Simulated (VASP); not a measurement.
A run of VASP 6.6.1 is set up as follows.

File POSCAR:

```
Si107C111
1.0
   13.0689908321      0.0000000000      0.0000000000
    0.0000000000     13.0689908321      0.0000000000
    0.0000000000      0.0000000000     13.0689908321
C Si
111 107
Direct
    0.0000000000      0.0000000000      0.0000000000
    0.0841788705      0.1149687397      0.0841788705
    0.0830558881      0.0831297732      0.4160043581
    0.0814532785      0.0835202752      0.7535255016
    0.0841748673      0.4181470951      0.0841748673
    0.0838594186      0.4171569263      0.4188038323
[... 210 lines left out ...]
    0.8341364993      0.8321668026      0.3333745689
    0.8334397134      0.8339808327      0.6680002982
```

The input INCAR.step1:

```
SYSTEM = Si107C111
PREC = Accurate
ENCUT = 520
ISMEAR = 0
SIGMA = 0.01
LREAL = Auto
LASPH = .True.
NELM = 60
NBANDS = 551
GGA = PE
ALGO = Normal
EDIFF = 1E-4
LWAVE = .True.
LCHARG = .False.
LUSENCCL = .False.
```

File INCAR.step2:

```
SYSTEM = Si107C111
PREC = Accurate
ENCUT = 520
EDIFF = 1E-6
ISMEAR = 0
SIGMA = 0.01
LREAL = Auto
LASPH = .True.
NELM = 60
ALGO = Normal
ISIF = 2
LWAVE = .False.
LCHARG = .False.
METAGGA = R2SCAN
LMIXTAU = .True.
NBANDS = 551
ISTART = 1
LUSENCCL = .False.
```

KPOINTS

```
Automatic mesh
0
Gamma
  1 1 1
  0 0 0
```

Potentials or basis: VASP PAW PBE potentials, release 64 (C, Si).

The run is started by

```sh
$ cat potpaw_PBE.64/C/POTCAR potpaw_PBE.64/Si/POTCAR > POTCAR
$ cp INCAR.step1 INCAR
$ mpirun -np 1 vasp_gam > vasp.out
$ cp INCAR.step2 INCAR
$ mpirun -np 1 vasp_gam > vasp.out
```

(1) Estimate the largest force.

(2) Estimate the band gap on the k mesh.

Results:

(1) 0.069 eV/Å.

(2) 1.65 eV.

Caveat: the k points lie up to 0.48 Å⁻¹ apart; the PAW data sets were made with another functional, which shifts forces and pressure a little.

Time and hardware: the r2SCAN single point behind this (218 atoms in its input) took 6.3 min of wall time on one NVIDIA H100 GPU, with one MPI rank of Intel Xeon 8481C. The host was shared with other jobs.
